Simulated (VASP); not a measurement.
# TiAl30 (a cell with a defect) in VASP: further runs

TiAl30 (a cell with a defect) is run at these levels: PBE; tasks: single point.

All numbers are computed with VASP 6.6.1; they aren't measurements. Logs are shortened: lines on timing, memory, paths and dates and some standing lists are left out, and cuts for length are marked.

## Step 1: The cell of the first run

The cell holds a defect, 31 atoms: a = 8.100 Å, b = 8.100 Å, c = 8.100 Å, α = 90.00°, β = 90.00°, γ = 90.00°.

## Step 2: Single point, PBE

File INCAR:

```
PREC = Accurate ; ENCUT = 520
EDIFF = 1E-6 ; ISMEAR = 0
SIGMA = 0.15 ; LREAL = Auto
LASPH = T ; NELM = 100
ALGO = Normal ; ISIF = 2
LWAVE = F ; LCHARG = F
GGA = PE ; NBANDS = 72
```

File KPOINTS:

```
Automatic mesh
0
Gamma
  3 3 3
```

File POSCAR:

```
TiAl30
1.0
    8.1000000000      0.0000000000      0.0000000000
    0.0000000000      8.1000000000      0.0000000000
    0.0000000000      0.0000000000      8.1000000000
Ti Al
1 30
Direct
    0.5201403704     -0.0189232099     -0.0002961728
    0.7478904938      0.2482223457     -0.0000662963
    0.7515335802     -0.0015604938      0.2594206173
   -0.0178800000     -0.0059930864     -0.0000737037
    0.2519271605      0.2472917284     -0.0000464198
    0.5052770370      0.5165890123     -0.0000843210
    0.2541767901     -0.0013165432      0.2437580247
    0.5009483951      0.2453312346      0.2437218519
    0.7508200000      0.5016855556      0.2473466667
    0.4958130864      0.0034611111      0.4999114815
    0.7466114815      0.2554037037      0.4998634568
    0.7515230864     -0.0014883951      0.7403497531
   -0.0030540741      0.5027877778     -0.0000274074
    0.2525108642      0.7525159259     -0.0000704938
    0.0017422222      0.2502112346      0.2494529630
    0.2496725926      0.4982919753      0.2486749383
    0.5021092593      0.7487638272      0.2583756790
    0.0030629630      0.0034612346      0.4998427160
    0.2511639506      0.2487993827      0.5000072840
    0.4954853086      0.4974530864      0.4998369136
    0.7526508642      0.7468513580      0.4998895062
    0.2542155556     -0.0013581481      0.7561113580
    0.5009888889      0.2453256790      0.7561322222
    0.7508287654      0.5016595062      0.7525235802
   -0.0020613580      0.7484492593      0.2472111111
    0.0017225926      0.4982788889      0.5000151852
    0.2451534568      0.7525380247      0.4998670370
    0.0017497531      0.2501945679      0.7505419753
    0.2496519753      0.4982753086      0.7513127160
    0.5020277778      0.7487313580      0.7413916049
   -0.0020587654      0.7484458025      0.7526748148
```

Potentials or basis: VASP PAW PBE potentials, release 64 (Ti_sv, Al).

Launch:

```sh
$ cat potpaw_PBE.64/Ti_sv/POTCAR potpaw_PBE.64/Al/POTCAR > POTCAR
$ mpirun -np 1 vasp_std > vasp.out
```

OUTCAR:

```text
PREC = Accurate
   ENCUT = 520
   EDIFF = 1E-6
   ISMEAR = 0
   LREAL = Auto
   LASPH = T
   NELM = 100
   ISIF = 2
   GGA = PE

 ion  position               nearest neighbor table
   1  0.520  0.981  1.000-  30 2.82  12 2.82  17 2.82   3 2.82   2 2.84  14 2.85  23 2.92   8 2.92
                            22 2.92   7 2.93   5 3.06
   2  0.748  0.248  1.000-   4 2.80  23 2.81   8 2.81   1 2.84  24 2.87   9 2.87  28 2.88  15 2.88
                            13 2.88   3 2.92  12 2.92   6 2.93
   3  0.752  0.998  0.259-   4 2.81  18 2.82  21 2.82   1 2.82  10 2.84  25 2.84  11 2.85   8 2.85
                            17 2.86  15 2.88   2 2.92
   4  0.982  0.994  1.000-   2 2.80   3 2.81  12 2.81  31 2.83  25 2.83  28 2.90  15 2.90  14 2.94
                             7 2.96  22 2.96   5 3.00
   5  0.252  0.247  1.000-   7 2.82  22 2.82   8 2.82  23 2.82  28 2.86  29 2.86  15 2.86  16 2.86
                            13 2.92   6 2.99   4 3.00   1 3.06
   6  0.505  0.517  1.000-  14 2.80  17 2.81  30 2.81  24 2.83   9 2.83  29 2.89  16 2.89   2 2.93
                            23 2.95   8 2.95   5 2.99
   7  0.254  0.999  0.244-  14 2.81   5 2.82   8 2.83  10 2.85  17 2.85  27 2.88  15 2.89  19 2.90
                            25 2.90  18 2.91   1 2.93   4 2.96
   8  0.501  0.245  0.244-   2 2.81   5 2.82   7 2.83   3 2.85  10 2.85  11 2.88  16 2.89  19 2.90
                             9 2.90  20 2.91   1 2.92   6 2.95
   9  0.751  0.502  0.247-   6 2.83  13 2.83  25 2.83  17 2.84  21 2.85  11 2.86   2 2.87  15 2.88
[... 31 lines left out ...]
  25  0.998  0.748  0.247-  13 2.82   4 2.83   9 2.83   3 2.84  21 2.85  27 2.86  16 2.87  14 2.87
                            26 2.88   7 2.90  18 2.91
  26  0.002  0.498  0.500-  21 2.85  27 2.85  11 2.85  28 2.86  15 2.86  19 2.86  29 2.86  16 2.86
                            31 2.88  25 2.88  24 2.88   9 2.88
  27  0.245  0.753  0.500-  18 2.82  26 2.85  30 2.86  17 2.86  25 2.86  31 2.86  10 2.87   7 2.88
                            22 2.88  20 2.89  16 2.90  29 2.90
  28  0.002  0.250  0.751-  29 2.84  18 2.85  26 2.86   5 2.86  19 2.86  13 2.88  12 2.88  24 2.88
                             2 2.88  22 2.89  11 2.90   4 2.90
  29  0.250  0.498  0.751-  28 2.84  20 2.85  26 2.86   5 2.86  19 2.87  13 2.87  31 2.87  14 2.88
                            30 2.88  23 2.89   6 2.89  27 2.90
  30  0.502  0.749  0.741-   6 2.81   1 2.82  21 2.82  20 2.82  24 2.84  10 2.84  22 2.85  27 2.86
                            12 2.86  29 2.88  14 2.91
  31  0.998  0.748  0.753-  13 2.82   4 2.83  24 2.83  12 2.85  21 2.85  27 2.86  29 2.87  14 2.87
                            26 2.88  22 2.90  18 2.91

  LATTYP: Found a simple cubic cell.
 ALAT       =     8.1000000000

  Lattice vectors:

 A1 = (   8.1000000000,   0.0000000000,   0.0000000000)
 A2 = (   0.0000000000,   8.1000000000,   0.0000000000)
 A3 = (   0.0000000000,   0.0000000000,   8.1000000000)

Analysis of symmetry for initial positions (statically):
=====================================================================
 Subroutine PRICEL returns:
 Original cell was already a primitive cell.

 Routine SETGRP: Setting up the symmetry group for a
 simple cubic supercell.

 Subroutine GETGRP returns: Found  1 space group operations
 (whereof  1 operations were pure point group operations)
 out of a pool of 48 trial point group operations.

The static configuration has the point symmetry C_1 .

Analysis of symmetry for dynamics (positions and initial velocities):
=====================================================================
 Subroutine PRICEL returns:
 Original cell was already a primitive cell.

 Routine SETGRP: Setting up the symmetry group for a
 simple cubic supercell.

 Subroutine GETGRP returns: Found  1 space group operations
 (whereof  1 operations were pure point group operations)
 out of a pool of 48 trial point group operations.

The dynamic configuration has the point symmetry C_1 .

 Subroutine INISYM returns: Found  1 space group operations
 (whereof  1 operations are pure point group operations),
 and found     1 'primitive' translations

----------------------------------------------------------------------------------------

                                     Primitive cell

  volume of cell :     531.4410

  direct lattice vectors                    reciprocal lattice vectors
     8.100000000  0.000000000  0.000000000     0.123456790  0.000000000  0.000000000
     0.000000000  8.100000000  0.000000000     0.000000000  0.123456790  0.000000000
     0.000000000  0.000000000  8.100000000     0.000000000  0.000000000  0.123456790

  length of vectors
     8.100000000  8.100000000  8.100000000     0.123456790  0.123456790  0.123456790

  position of ions in fractional coordinates (direct lattice)
     0.520140370  0.981076790  0.999703827
     0.747890494  0.248222346  0.999933704
     0.751533580  0.998439506  0.259420617
     0.982120000  0.994006914  0.999926296
     0.251927161  0.247291728  0.999953580
     0.505277037  0.516589012  0.999915679
[... 23 lines left out ...]
     0.502027778  0.748731358  0.741391605
     0.997941235  0.748445803  0.752674815

  ion indices of the primitive-cell ions
   primitive index   ion index
                 1           1
                 2           2
                 3           3
                 4           4
                 5           5
                 6           6
[... 23 lines left out ...]
                30          30
                31          31

----------------------------------------------------------------------------------------

 KPOINTS: Automatic mesh

Automatic generation of k-mesh.
 Grid dimensions read from file:
 generate k-points for:    3    3    3

 Generating k-lattice:

  Cartesian coordinates                     Fractional coordinates (reciprocal lattice)
     0.041152263  0.000000000  0.000000000     0.333333333  0.000000000  0.000000000
     0.000000000  0.041152263  0.000000000     0.000000000  0.333333333  0.000000000
     0.000000000  0.000000000  0.041152263     0.000000000  0.000000000  0.333333333

  Length of vectors
     0.041152263  0.041152263  0.041152263

  Shift w.r.t. Gamma in fractional coordinates (k-lattice)
     0.000000000  0.000000000  0.000000000

 Subroutine IBZKPT returns following result:
 ===========================================

 Found     14 irreducible k-points:

 Following reciprocal coordinates:
            Coordinates               Weight
  0.000000  0.000000  0.000000      1.000000
  0.333333  0.000000  0.000000      2.000000
  0.000000  0.333333  0.000000      2.000000
  0.000000  0.000000  0.333333      2.000000
  0.333333  0.333333  0.000000      2.000000
  0.000000  0.333333  0.333333      2.000000
  0.333333  0.000000  0.333333      2.000000
 -0.333333  0.333333  0.000000      2.000000
 -0.333333  0.000000  0.333333      2.000000
  0.000000 -0.333333  0.333333      2.000000
  0.333333  0.333333  0.333333      2.000000
 -0.333333  0.333333  0.333333      2.000000
 -0.333333 -0.333333  0.333333      2.000000
  0.333333 -0.333333  0.333333      2.000000
   k-points           NKPTS =     14   k-points in BZ     NKDIM =     14   number of bands    NBANDS=     72
   number of dos      NEDOS =    301   number of ions     NIONS =     31
   total plane-waves  NPLWV = 216000
   dimension x,y,z NGX =    60 NGY =   60 NGZ =   60
   dimension x,y,z NGXF=   120 NGYF=  120 NGZF=  120
   ions per type =               1  30
   NGX,Y,Z   is equivalent  to a cutoff of  12.31, 12.31, 12.31 a.u.
   NGXF,Y,Z  is equivalent  to a cutoff of  24.63, 24.63, 24.63 a.u.
 SYSTEM =  unknown system
   PREC   = accura    normal or accurate (medium, high low for compatibility)
   ISTART =      0    job   : 0-new  1-cont  2-samecut
   ICHARG =      2    charge: 1-file 2-atom 10-const
   ISPIN  =      1    spin polarized calculation?
   LNONCOLLINEAR =      F non collinear calculations
   LSORBIT =      F    spin-orbit coupling
   LASPH  =      T    aspherical Exc in radial PAW
   ENCUT  =  520.0 eV  38.22 Ry    6.18 a.u.  15.06 15.06 15.06*2*pi/ulx,y,z
   NELM   =    100;   NELMIN=  2; NELMDL= -5     # of ELM steps
   EDIFF  = 0.1E-05   stopping-criterion for ELM
   LREAL  =      T    real-space projection
   EDIFFG = 0.1E-04   stopping-criterion for IOM
   NSW    =      0    number of steps for IOM
   IBRION =     -1    ionic relax: 0-MD 1-quasi-New 2-CG
   NFREE  =      0    steps in history (QN), initial steepest desc. (CG)
   ISIF   =      2    stress and relaxation
   ISYM   =      2    0-nonsym 1-usesym 2-fastsym
   POTIM  = 0.5000    time-step for ionic-motion
   TEBEG  =    0.0;   TEEND  =   0.0 temperature during run
   PSTRESS=    0.0 pullay stress
   NELECT =     102.0000    total number of electrons
   NUPDOWN=      -1.0000    fix difference up-down
   EMIN   =  10.00;   EMAX   =-10.00  energy-range for DOS
   EFERMI =   0.00;   METHOD = LEGACY
   ISMEAR =     0;   SIGMA  =   0.15  broadening in eV -4-tet -1-fermi 0-gaus
   EFERMI_NEDOS =   21; number of points for ismear=-14 and -15
   IALGO  =     38    algorithm
   IMIX   =      4    mixing-type and parameters
     AMIX     =   0.40;   BMIX     =  1.00
     AMIX_MAG =   1.60;   BMIX_MAG =  1.00
  volume/ion in A,a.u.               =      17.14       115.69
  Fermi-wavevector in a.u.,A,eV,Ry     =   0.944329  1.784523 12.133087  0.891757
  Thomas-Fermi vector in A             =   2.072123
   LORBIT       =      0    0 simple, 1 ext, 2 COOP (PROOUT), +10 PAW based schemes
   GGA     = PE    functional components
   LHFCALC =     F    Hartree Fock is set to
   AEXX    =    0.0000 exact exchange contribution
   IVDW    =     0    specifies the selected vdW correction
   LEPSILON=     F    determine dielectric tensor
   LRPA    =     F    only Hartree local field effects (RPA)
 non-spin polarized calculation
 Gauss-broadening in eV      SIGMA  =   0.15
  energy-cutoff  :      520.00
  volume of cell :      531.44
 maximum number of plane-waves:     14358
   NGX = 31   NGY = 31   NGZ = 31

 number of electron     102.0000000 magnetization

 Free energy of the ion-electron system (eV)
  ---------------------------------------------------
  ext. energy  EPLUGINS =         0.00000000
  ---------------------------------------------------
  free energy    TOTEN  =      -120.47165887 eV

  energy without entropy =     -120.30458246  energy(sigma->0) =     -120.38812067

 E-fermi :   7.5163     XC(G=0): -10.0800

 val. band max:        7.5077814178   @ k =   0.0000   0.0000   0.3333
 cond. band min:       7.5188064815   @ k =   0.3333   0.3333   0.3333
 fundamental gap:      0.0110250636
 Fermi energy:         7.5162507784

 k-point     1 :       0.0000    0.0000    0.0000
  band No.  band energies     occupation
      1     -49.5854      2.00000
      2     -25.8989      2.00000
      3     -25.8441      2.00000
      4     -25.8121      2.00000
      5      -3.2642      2.00000
      6      -1.1765      2.00000
[... 913 lines left out ...]
     62       9.2320      0.00000
     63       9.3120      0.00000
 [bands above 63 left out]

------------------------ aborting loop because EDIFF is reached ----------------------------------------

  FORCE on cell =-STRESS in cart. coord.  units (eV):
  Direction    XX          YY          ZZ          XY          YZ          ZX
  --------------------------------------------------------------------------------------
  -------------------------------------------------------------------------------------
  Total       -5.4377750     -5.2946959     -3.3604565     -1.1198529      0.0007896     -0.0012594
  in kB      -16.3936915    -15.9623395    -10.1310347     -3.3761093      0.0023805     -0.0037969
  external PRESSURE =     -14.1623553 kB  Pullay stress =       0.0000000 kB

 VOLUME and BASIS-vectors are now :
 -----------------------------------------------------------------------------
  energy-cutoff  :      520.00
  volume of cell :      531.44
      direct lattice vectors                 reciprocal lattice vectors
     8.100000000  0.000000000  0.000000000     0.123456790  0.000000000  0.000000000
     0.000000000  8.100000000  0.000000000     0.000000000  0.123456790  0.000000000
     0.000000000  0.000000000  8.100000000     0.000000000  0.000000000  0.123456790

 POSITION                                       TOTAL-FORCE (eV/Angst)
 -----------------------------------------------------------------------------------
      4.21314      7.94672      8.09760        -0.423531      0.416660      0.016764
      6.05791      2.01060      8.09946         0.011410      0.021649      0.000468
      6.08742      8.08736      2.10131        -0.041912     -0.057069     -0.119351
      7.95517      8.05146      8.09940         0.025659     -0.019664      0.000477
      2.04061      2.00306      8.09962         0.039732     -0.035613      0.000077
      4.09274      4.18437      8.09932         0.019159     -0.021084      0.001155
[... 23 lines left out ...]
      4.06643      6.06472      6.00527         0.051082      0.033777      0.101029
      8.08332      6.06241      6.09667         0.022398     -0.023518     -0.028373
 -----------------------------------------------------------------------------------
    total drift:                                0.039525     -0.001089      0.003762

  FREE ENERGIE OF THE ION-ELECTRON SYSTEM (eV)
  ---------------------------------------------------
  free  energy   TOTEN  =      -120.4716588696 eV

  energy  without entropy=     -120.3045824650  energy(sigma->0) =     -120.38812067
```

Run time: 16 min. Hardware: 1 thread of Intel Xeon 8481C, shared host; peak memory 0.67 GiB.

What came out:

```yaml
Free_energy: -120.4717 eV
Pressure: -1.4 GPa
Largest_force: 0.594 eV/Å
Band_gap_on_the_k_mesh: zero (bands 51 and 52 overlap by 0.19 eV)
```

Forces in eV/Å, atoms in the order of the input:
```
Ti  -0.424  0.417  0.017
Al   0.011  0.022  0.000
Al  -0.042 -0.057 -0.119
Al   0.026 -0.020  0.000
Al   0.040 -0.036  0.000
Al   0.019 -0.021  0.001
Al  -0.020 -0.014  0.044
Al   0.013  0.030  0.049
Al   0.033 -0.017  0.024
Al   0.038 -0.031 -0.001
Al   0.022 -0.067  0.001
Al  -0.039 -0.059  0.115
Al   0.001 -0.005  0.000
Al  -0.029 -0.016  0.000
Al   0.008 -0.037 -0.011
Al   0.034 -0.011 -0.002
Al   0.049  0.037 -0.106
Al  -0.039 -0.019  0.003
Al   0.019 -0.022 -0.001
Al   0.032  0.027  0.004
Al   0.004  0.004  0.002
Al  -0.023 -0.012 -0.048
Al   0.012  0.033 -0.051
Al   0.032 -0.016 -0.025
Al   0.022 -0.025  0.027
Al   0.031 -0.036 -0.002
Al   0.053 -0.012  0.002
Al   0.007 -0.038  0.007
Al   0.035 -0.010 -0.002
Al   0.051  0.034  0.101
Al   0.022 -0.024 -0.028
```

## Step 3: Single point, PBE

File INCAR:

```
SYSTEM = TiAl30
PREC = Accurate
ENCUT = 520
EDIFF = 1E-7
ISMEAR = 0
SIGMA = 0.15
LREAL = Auto
LASPH = .TRUE.
NELM = 60
ALGO = Normal
ISIF = 2
LWAVE = .FALSE.
LCHARG = .FALSE.
GGA = PE
NBANDS = 72
```

File KPOINTS:

```
regular mesh
0
G
  3 3 3
  0 0 0
```

File POSCAR:

```
TiAl30
1.0
    8.1000000000      0.0000000000      0.0000000000
    0.0000000000      8.1000000000      0.0000000000
    0.0000000000      0.0000000000      8.1000000000
Ti Al
1 30
Direct
    0.4946943469      0.0050412120      0.0000183960
    0.7462767302      0.2492853805     -0.0001987988
    0.7469738102     -0.0040544525      0.2461511143
   -0.0084414382     -0.0051521468     -0.0001757896
    0.2472312872      0.2526283022      0.0000437307
    0.5052259442      0.5080267834     -0.0000432087
    0.2498925288      0.0009286627      0.2508228264
    0.4990169831      0.2498539703      0.2508471879
    0.7523874442      0.5013939388      0.2497048426
    0.5002521365     -0.0004872977      0.4999870215
    0.7485682707      0.2485007907      0.4998512829
    0.7467829551     -0.0042245829      0.7535494881
   -0.0032280128      0.5028376619      0.0000832148
    0.2505990423      0.7533810033     -0.0002849848
   -0.0011852820      0.2487261992      0.2498274295
    0.2511338860      0.5009996946      0.2496691890
    0.5040902396      0.7528943991      0.2460243993
   -0.0027276800      0.0002681814      0.5001296266
    0.2498562115      0.2501263997      0.4999105159
    0.4996177354      0.5026732203      0.4999835655
    0.7501124472      0.7497430804      0.4998702963
    0.2500294633      0.0008101277      0.7490192768
    0.4988239616      0.2499397239      0.7490342060
    0.7526009216      0.5011469579      0.7500043363
   -0.0017202815      0.7474529198      0.2495132493
    0.0023004520      0.4975335263      0.4997572056
    0.2513213051      0.7510534667      0.4999718410
   -0.0011493771      0.2488162962      0.7499658206
    0.2510189801      0.5009880285      0.7500238382
    0.5044743391      0.7527506486      0.7539074515
   -0.0018643501      0.7471225038      0.7502528294
```

Potentials or basis: VASP PAW PBE potentials, release 64 (Ti_sv, Al).

Launch:

```sh
$ cat potpaw_PBE.64/Ti_sv/POTCAR potpaw_PBE.64/Al/POTCAR > POTCAR
$ mpirun -np 1 vasp_std > vasp.out
```

Wall time 12 min (1 thread of Intel Xeon (Emerald Rapids), shared host); peak memory 0.67 GiB.

Results (log left out):

```yaml
Free_energy: -120.6071 eV
Pressure: -1.3 GPa
Largest_force: 0.012 eV/Å
Band_gap_on_the_k_mesh: zero (bands 51 and 52 overlap by 0.08 eV)
```

Forces on the atoms (eV/Å):
```
Ti   0.010 -0.002 -0.006
Al   0.002 -0.001  0.002
Al   0.001 -0.006  0.001
Al   0.004 -0.005  0.000
Al  -0.005  0.002 -0.005
Al  -0.001  0.000 -0.002
Al  -0.004  0.003  0.005
Al  -0.010  0.003  0.005
Al   0.008  0.002 -0.001
Al  -0.001 -0.005 -0.003
Al   0.000 -0.006  0.001
Al   0.007  0.003  0.004
Al   0.001  0.002 -0.004
Al  -0.003  0.003  0.005
Al  -0.006 -0.002  0.000
Al   0.002  0.007  0.001
Al   0.001 -0.002  0.002
Al  -0.002 -0.002 -0.004
Al  -0.002 -0.001  0.000
Al  -0.002  0.001 -0.002
Al   0.000  0.002 -0.001
Al  -0.006  0.005 -0.005
Al  -0.006 -0.001 -0.004
Al   0.003  0.002  0.004
Al   0.001 -0.006  0.001
Al   0.005 -0.004  0.001
Al   0.005  0.007  0.000
Al  -0.003 -0.005  0.002
Al   0.004  0.006  0.002
Al  -0.007 -0.003 -0.001
Al   0.002  0.000  0.002
```

Stress tensor (GPa, compression positive):
```
-1.39 -0.11  0.00
-0.11 -1.38  0.00
 0.00  0.00 -1.27
```

Levels at points of the mesh, in eV from the Fermi level:
| k point | band 48 | band 49 | band 50 | band 51 | band 52 | band 53 | band 54 | band 55 |
| --- | --- | --- | --- | --- | --- | --- | --- | --- |
| (0.00, 0.00, 0.00) | -0.33 | -0.29 | -0.07 | 0.06 | 0.47 | 0.47 | 0.52 | 0.59 |

(Continued in part 2 of 2.)

The gap in the log of VASP goes by the Fermi energy; the results here count the filled bands.